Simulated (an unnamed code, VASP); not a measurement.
**Ga4Sb3As in VASP and in the unnamed code**

INCAR

```
  PREC = Accurate
  ENCUT = 520
  EDIFF = 1E-6
  ISMEAR = -1
  SIGMA = 0.02
  LREAL = F
  LASPH = T
  NELM = 100
  ALGO = Normal
  ISIF = 2
  LWAVE = F
  LCHARG = F
  GGA = PE
  NBANDS = 46
```

KPOINTS

```
Automatic mesh
0
Gamma
  8 8 8
```

The input POSCAR:

```
Ga4Sb3As
1.0
    2.1318691083      1.2308352036     13.8893687647
   -2.1318691083      1.2308352036     13.8893687647
    0.0000000000     -2.4616704071     13.8893687647
As Sb Ga
1 3 4
Direct
   -0.0001346480     -0.0001346480     -0.0001346480
    0.7478703110      0.7478703110      0.7478703110
    0.5000314141      0.5000314141      0.5000314141
    0.2521989967      0.2521989967      0.2521989967
    0.6840032581      0.6840032581      0.6840032581
    0.4364608709      0.4364608709      0.4364608709
    0.1886981548      0.1886981548      0.1886981548
    0.9408716424      0.9408716424      0.9408716424
```

Input for the unnamed code:

```yaml
crystal:
  lattice:
    - [2.1318691083, 1.2308352036, 13.8893687647]
    - [-2.1318691083, 1.2308352036, 13.8893687647]
    - [0.0, -2.4616704071, 13.8893687647]
  atoms:
    - { symbol: As, position: [-0.000134648, -0.000134648, -0.000134648] }
    - { symbol: Sb, position: [0.747870311, 0.747870311, 0.747870311] }
    - { symbol: Sb, position: [0.5000314141, 0.5000314141, 0.5000314141] }
    - { symbol: Sb, position: [0.2521989967, 0.2521989967, 0.2521989967] }
    - { symbol: Ga, position: [0.6840032581, 0.6840032581, 0.6840032581] }
    - { symbol: Ga, position: [0.4364608709, 0.4364608709, 0.4364608709] }
    - { symbol: Ga, position: [0.1886981548, 0.1886981548, 0.1886981548] }
    - { symbol: Ga, position: [0.9408716424, 0.9408716424, 0.9408716424] }
kpoints:
  mp_grid: { grid: [8, 8, 8] }
  band_path:
    path:
      - [0.0, 0.0, 0.0]
      - [-0.5, -0.5, -0.5]
      - [-0.5, -0.1719019904, -0.8280980096]
      - [-0.1719019904, 0.1719019904, -0.5]
      - [0.0, 0.0, -0.5]
      - [0.0, 0.3359509952, -0.3359509952]
      - [-0.3359509952, 0.0, -0.6640490048]
      - [-0.5, 0.0, -0.5]
      - [-0.35, -0.35, -0.35]
    npoints: 1
hamiltonian:
  xc: pbe
scf:
  occupations: { method: fermi_dirac, width: 0.02 }
  n_extra_bands: 6
output:
  forces: true
  stress: true
  eigenvalues: true
```

Alike in both runs: task single point; functional PBE; k mesh 8 × 8 × 8; occupations fermi-dirac, width 0.02 eV; no spin polarisation.

|  | VASP | unnamed code |
| --- | --- | --- |
| version | VASP 6.6.1 | unnamed code |
| potentials or method | VASP PAW PBE potentials, release 64 (As, Sb, Ga_d) | plane waves, PAW |
| plane-wave cutoff (eV) | 520 | 420 |
| valence electrons in the cell | 72 | 112 |

The unnamed code gave:

| Property | Result |
| --- | --- |
| pressure (GPa) | 2.1 |
| traceless stress, the component that is largest in VASP (GPa) | 0.08 |
| rms of the force components (eV/Å) | 0.028 |

Q: Estimate VASP's values.

A: Pressure (GPa): 2.2; traceless stress, the component that is largest in VASP (GPa): 0.09; rms of the force components (eV/Å): 0.029.

Atom by atom the forces differ by 0.001 eV/Å (rms over components). VASP's potentials hold 72 valence electrons a cell and the unnamed code's 112, so a difference there can come from the potentials and not from the codes.

Spin-orbit coupling is off throughout.

How long it took:

- unnamed code: 65 s of wall time on 2 threads of an Arm Neoverse V1, started by `dft run input.yaml --threads 2 --pin off --max-ram 3686MiB --backend cpu --events-out ev --progress --plain --runs-dir out`.

Each run was timed once on a host shared with other jobs, which can slow it. A run may also have computed things that aren't shown. The unnamed code was a development build.
